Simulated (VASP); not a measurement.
# TaCu3H6 (Fm-3m) in VASP: further runs

The runs below take TaCu3H6 through single point, relaxation of cell and atoms, with PBE.

Everything below comes from runs of VASP 6.6.1. Logs are shortened: lines on timing, memory, paths and dates and some standing lists are left out, and cuts for length are marked.

## Step 1: The cell of the first run

It takes space group Fm-3m (No. 225, cubic). Conventional cell: a = 7.010 Å, b = 7.010 Å, c = 7.010 Å, α = 90.00°, β = 90.00°, γ = 90.00°. Ta (site symmetry m-3m) has 6 H at 1.84 Å within 2.4 Å. Cu (site symmetry -43m) has 12 H at 2.48 Å and 4 Ta at 3.04 Å and 4 Cu at 3.04 Å within 3.3 Å. Within 2.2 Å of Cu (site symmetry m-3m) lie 6 H at 1.67 Å. H (site symmetry 4mm) has 1 Cu at 1.67 Å and 1 Ta at 1.84 Å within 2.2 Å.

The cell was generated, and may not be a known phase.

## Step 2: Single point, PBE

INCAR reads:

```
  PREC = Accurate
  ENCUT = 600
  EDIFF = 1E-6
  ISMEAR = 0
  SIGMA = 0.1
  LREAL = False
  LASPH = True
  NELM = 120
  ALGO = Normal
  ISIF = 2
  LWAVE = False
  LCHARG = False
  GGA = PE
  NBANDS = 36
  GGA_COMPAT = False
```

KPOINTS reads:

```
regular mesh
0
Gamma
  4 4 4
```

POSCAR reads:

```
TaCu3H6
1.0
    0.0000000000      3.5051098790      3.5051098790
    3.5051098790      0.0000000000      3.5051098790
    3.5051098790      3.5051098790      0.0000000000
Ta Cu H
1 3 6
Direct
    0.0000000000      0.0000000000      0.0000000000
    0.7500000000      0.7500000000      0.7500000000
    0.2500000000      0.2500000000      0.2500000000
    0.5000000000      0.5000000000      0.5000000000
    0.7381164347      0.2618835653      0.2618835653
    0.2618835653      0.2618835653      0.7381164347
    0.2618835653      0.7381164347      0.7381164347
    0.2618835653      0.7381164347      0.2618835653
    0.7381164347      0.2618835653      0.7381164347
    0.7381164347      0.7381164347      0.2618835653
```

Potentials or basis: VASP PAW PBE potentials, release 64 (Ta_pv, Cu, H).

The run is started by

```
$ cat potpaw_PBE.64/Ta_pv/POTCAR potpaw_PBE.64/Cu/POTCAR potpaw_PBE.64/H/POTCAR > POTCAR
$ mpirun -np 1 vasp_std > vasp.out
```

OUTCAR:

```text
PREC = Accurate
   ENCUT = 600
   EDIFF = 1E-6
   ISMEAR = 0
   LREAL = False
   LASPH = True
   NELM = 120
   ISIF = 2
   GGA = PE

 ion  position               nearest neighbor table
   1  0.000  0.000  0.000-   5 1.84   6 1.84   7 1.84   8 1.84   9 1.84  10 1.84   2 3.04   3 3.04
                             2 3.04   2 3.04   2 3.04   3 3.04   3 3.04   3 3.04
   2  0.750  0.750  0.750-   1 3.04   1 3.04   1 3.04   1 3.04
   3  0.250  0.250  0.250-   1 3.04   1 3.04   1 3.04   1 3.04
   4  0.500  0.500  0.500-   5 1.67   6 1.67   7 1.67   8 1.67   9 1.67  10 1.67
   5  0.738  0.262  0.262-   4 1.67   1 1.84
   6  0.262  0.262  0.738-   4 1.67   1 1.84
   7  0.262  0.738  0.738-   4 1.67   1 1.84
   8  0.262  0.738  0.262-   4 1.67   1 1.84
   9  0.738  0.262  0.738-   4 1.67   1 1.84
  10  0.738  0.738  0.262-   4 1.67   1 1.84

  LATTYP: Found a face centered cubic cell.
 ALAT       =     7.0102197580

  Lattice vectors:

 A1 = (   0.0000000000,   3.5051098790,   3.5051098790)
 A2 = (   3.5051098790,   0.0000000000,   3.5051098790)
 A3 = (   3.5051098790,   3.5051098790,   0.0000000000)

Analysis of symmetry for initial positions (statically):
=====================================================================
 Subroutine PRICEL returns:
 Original cell was already a primitive cell.

 Routine SETGRP: Setting up the symmetry group for a
 face centered cubic supercell.

 Subroutine GETGRP returns: Found 48 space group operations
 (whereof 48 operations were pure point group operations)
 out of a pool of 48 trial point group operations.

The static configuration has the point symmetry O_h .

Analysis of symmetry for dynamics (positions and initial velocities):
=====================================================================
 Subroutine PRICEL returns:
 Original cell was already a primitive cell.

 Routine SETGRP: Setting up the symmetry group for a
 face centered cubic supercell.

 Subroutine GETGRP returns: Found 48 space group operations
 (whereof 48 operations were pure point group operations)
 out of a pool of 48 trial point group operations.

The dynamic configuration has the point symmetry O_h .

 Subroutine INISYM returns: Found 48 space group operations
 (whereof 48 operations are pure point group operations),
 and found     1 'primitive' translations

----------------------------------------------------------------------------------------

[... 99 lines left out ...]
   POTIM  = 0.5000    time-step for ionic-motion
   TEBEG  =    0.0;   TEEND  =   0.0 temperature during run
   PSTRESS=    0.0 pullay stress
   NELECT =      50.0000    total number of electrons
   NUPDOWN=      -1.0000    fix difference up-down
   EMIN   =  10.00;   EMAX   =-10.00  energy-range for DOS
   EFERMI =   0.00;   METHOD = LEGACY
   ISMEAR =     0;   SIGMA  =   0.10  broadening in eV -4-tet -1-fermi 0-gaus
   EFERMI_NEDOS =   21; number of points for ismear=-14 and -15
   IALGO  =     38    algorithm
   IMIX   =      4    mixing-type and parameters
     AMIX     =   0.40;   BMIX     =  1.00
     AMIX_MAG =   1.60;   BMIX_MAG =  1.00
  volume/ion in A,a.u.               =       8.61        58.12
  Fermi-wavevector in a.u.,A,eV,Ry     =   1.365693  2.580786 25.376476  1.865118
  Thomas-Fermi vector in A             =   2.491899
   LORBIT       =      0    0 simple, 1 ext, 2 COOP (PROOUT), +10 PAW based schemes
   GGA     = PE    functional components
   LHFCALC =     F    Hartree Fock is set to
   AEXX    =    0.0000 exact exchange contribution
   IVDW    =     0    specifies the selected vdW correction
   LEPSILON=     F    determine dielectric tensor
   LRPA    =     F    only Hartree local field effects (RPA)
 non-spin polarized calculation
 Gauss-broadening in eV      SIGMA  =   0.10
  energy-cutoff  :      600.00
  volume of cell :       86.13
 maximum number of plane-waves:      2891
   NGX = 19   NGY = 19   NGZ = 19

 number of electron      49.9999977 magnetization

 Free energy of the ion-electron system (eV)
  ---------------------------------------------------
  ext. energy  EPLUGINS =         0.00000000
  ---------------------------------------------------
  free energy    TOTEN  =       -37.99016482 eV

  energy without entropy =      -37.98698433  energy(sigma->0) =      -37.98857458

 E-fermi :   4.2890     XC(G=0): -11.1197

 val. band max:        4.1483323830   @ k =  -0.2500   0.2500   0.0000
 cond. band min:       4.4368235409   @ k =   0.5000   0.0000   0.0000
 fundamental gap:      0.2884911579
 Fermi energy:         4.2890292157

 k-point     1 :       0.0000    0.0000    0.0000
  band No.  band energies     occupation
      1     -30.1718      2.00000
      2     -30.1718      2.00000
      3     -30.1718      2.00000
      4      -5.9702      2.00000
      5      -1.8522      2.00000
      6      -1.8522      2.00000
[... 301 lines left out ...]
     35      12.5439      0.00000
     36      12.7852      0.00000

------------------------ aborting loop because EDIFF is reached ----------------------------------------

  FORCE on cell =-STRESS in cart. coord.  units (eV):
  Direction    XX          YY          ZZ          XY          YZ          ZX
  --------------------------------------------------------------------------------------
  -------------------------------------------------------------------------------------
  Total        0.0221052      0.0221052      0.0221052      0.0000000      0.0000000      0.0000000
  in kB        0.4112161      0.4112161      0.4112161      0.0000000      0.0000000      0.0000000
  external PRESSURE =       0.4112161 kB  Pullay stress =       0.0000000 kB

 VOLUME and BASIS-vectors are now :
 -----------------------------------------------------------------------------
  energy-cutoff  :      600.00
  volume of cell :       86.13
      direct lattice vectors                 reciprocal lattice vectors
     0.000000000  3.505109879  3.505109879    -0.142648880  0.142648880  0.142648880
     3.505109879  0.000000000  3.505109879     0.142648880 -0.142648880  0.142648880
     3.505109879  3.505109879  0.000000000     0.142648880  0.142648880 -0.142648880

 POSITION                                       TOTAL-FORCE (eV/Angst)
 -----------------------------------------------------------------------------------
      0.00000      0.00000      0.00000        -0.000000      0.000000     -0.000000
      5.25766      5.25766      5.25766        -0.000000      0.000000     -0.000000
      1.75255      1.75255      1.75255        -0.000000     -0.000000     -0.000000
      3.50511      3.50511      3.50511        -0.000000      0.000000     -0.000000
      1.83586      3.50511      3.50511        -0.017397      0.000000     -0.000000
      3.50511      3.50511      1.83586        -0.000000      0.000000     -0.017397
      5.17436      3.50511      3.50511         0.017397      0.000000     -0.000000
      3.50511      1.83586      3.50511        -0.000000     -0.017397     -0.000000
      3.50511      5.17436      3.50511        -0.000000      0.017397     -0.000000
      3.50511      3.50511      5.17436        -0.000000      0.000000      0.017397
 -----------------------------------------------------------------------------------
    total drift:                               -0.000000     -0.000000      0.000000

  FREE ENERGIE OF THE ION-ELECTRON SYSTEM (eV)
  ---------------------------------------------------
  free  energy   TOTEN  =       -37.9901648242 eV

  energy  without entropy=      -37.9869843303  energy(sigma->0) =      -37.98857458
```

OSZICAR:

```text
N       E                     dE             d eps       ncg     rms          rms(c)
DAV:   1     0.438079235538E+03    0.43808E+03   -0.23999E+04   576   0.209E+03
DAV:   2     0.112242355041E+00   -0.43797E+03   -0.41910E+03   584   0.425E+02
DAV:   3    -0.421855051221E+02   -0.42298E+02   -0.38329E+02   688   0.153E+02
DAV:   4    -0.444024075146E+02   -0.22169E+01   -0.21673E+01   892   0.357E+01
DAV:   5    -0.444281514229E+02   -0.25744E-01   -0.25730E-01   860   0.442E+00    0.256E+01
DAV:   6    -0.484827475062E+02   -0.40546E+01   -0.85103E+01   724   0.190E+02    0.199E+01
DAV:   7    -0.383240750150E+02    0.10159E+02   -0.25041E+01   732   0.108E+02    0.717E+00
DAV:   8    -0.386323999252E+02   -0.30832E+00   -0.67709E+00   896   0.569E+01    0.734E+00
DAV:   9    -0.381219955999E+02    0.51040E+00   -0.13360E+00   832   0.325E+01    0.288E+00
DAV:  10    -0.380275540800E+02    0.94442E-01   -0.90045E-01   872   0.191E+01    0.150E+00
DAV:  11    -0.379928503634E+02    0.34704E-01   -0.12392E-01   876   0.551E+00    0.496E-01
DAV:  12    -0.379981625324E+02   -0.53122E-02   -0.91908E-03   964   0.188E+00    0.633E-01
DAV:  13    -0.379907024725E+02    0.74601E-02   -0.94047E-03   848   0.204E+00    0.192E-01
DAV:  14    -0.379901567188E+02    0.54575E-03   -0.24882E-03   936   0.668E-01    0.312E-02
DAV:  15    -0.379901747277E+02   -0.18009E-04   -0.26478E-04   920   0.171E-01    0.319E-02
DAV:  16    -0.379901707652E+02    0.39625E-05   -0.87394E-06   848   0.285E-02    0.236E-02
DAV:  17    -0.379901647445E+02    0.60207E-05   -0.99552E-06   780   0.479E-02    0.351E-03
DAV:  18    -0.379901648242E+02   -0.79637E-07   -0.11623E-06   376   0.108E-02
   1 F= -.37990165E+02 E0= -.37988575E+02  d E =-.318049E-02
```

Wall time 82 s (1 thread of Intel Xeon 8481C, shared host); peak memory 0.25 GiB.

Results:

- Free energy: -37.9902 eV
- Pressure: 0.0 GPa
- Largest force: 0.017 eV/Å
- Band gap on the k mesh: zero (bands 25 and 26 overlap by 0.77 eV)

Forces in eV/Å, atoms in the order of the input:
```
Ta   0.000  0.000  0.000
Cu   0.000  0.000  0.000
Cu   0.000  0.000  0.000
Cu   0.000  0.000  0.000
H   -0.017  0.000  0.000
H    0.000  0.000 -0.017
H    0.017  0.000  0.000
H    0.000 -0.017  0.000
H    0.000  0.017  0.000
H    0.000  0.000  0.017
```

Levels at points of the mesh, in eV from the Fermi level:
```tsv
k point	band 21	band 22	band 23	band 24	band 25	band 26	band 27	band 28	band 29	band 30
(0.00, 0.00, 0.00)	-1.33	-1.12	-1.12	-1.12	-0.62	-0.62	-0.62	1.80	2.20	4.54
(0.50, 0.00, 0.00)	-1.98	-1.98	-0.48	0.15	0.15	0.27	0.27	0.74	4.33	4.33
(0.50, 0.50, 0.00)	-2.05	-1.94	-1.78	-1.30	-1.24	0.95	0.95	2.06	3.02	4.87
```

Caveat: the k points lie up to 0.39 Å⁻¹ apart, too coarse for converged energies and pressures of a metal; spin-orbit coupling is left out, which moves the levels of the heavy elements.

(Continued in part 2 of 2.)

The gap in the log of VASP goes by the Fermi energy; the results here count the filled bands.